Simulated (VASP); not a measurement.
Ru: single point with PBEsol

The system is Ru.

```
CELL_PARAMETERS angstrom
2.78697 0.00000 0.00000
-1.39349 2.41359 0.00000
0.00000 0.00000 4.41036
ATOMIC_POSITIONS crystal
Ru 0.33333 0.66667 0.25000
Ru 0.66667 0.33333 0.75000
```

This cell differs from its parent crystal: strain +0.030 along x and y, +0.030 along z.

```
Program                : VASP 6.6.1
Task                   : single point
Functional             : PBEsol
Potentials or basis    : VASP PAW PBE potentials, release 64 (Ru_pv)
Cutoff                 : 520 eV
k mesh                 : 21 × 21 × 12
Occupations            : gaussian, width 0.15 eV
Spin                   : no spin polarisation
Dipole correction      : no
Further INCAR settings : ALGO = Fast; EDIFF = 1e-06; NBANDS = 21
```

* Pressure: -28.9 GPa
* Band gap on the k mesh: zero (bands 14 and 15 overlap by 2.76 eV)

Stress tensor (GPa, compression positive):
```
-28.00   0.00   0.00
  0.00 -28.00   0.00
  0.00   0.00 -30.70
```

Levels at points of the mesh, in eV from the Fermi level:
| k point | band 11 | band 12 | band 13 | band 14 | band 15 | band 16 | band 17 | band 18 |
| --- | --- | --- | --- | --- | --- | --- | --- | --- |
| (0.00, 0.00, 0.00) | -2.14 | -1.69 | -1.69 | -1.23 | -1.23 | 1.03 | 1.03 | 1.16 |
| (0.00, 0.00, 0.50) | -2.43 | -2.43 | -2.43 | -2.43 | 0.46 | 0.46 | 0.46 | 0.46 |

It took 2.7 min on 1 thread of Intel(R) Xeon(R) Platinum 8259CL CPU @ 2.50GHz (Skylake/Cascade Lake), with other jobs on the host, peak memory 0.28 GiB.

Caveat: the cell differs from its parent crystal (strain +0.030 along x and y, +0.030 along z); the cell stands under tension; the PAW data sets were made with another functional, which shifts forces and pressure a little.
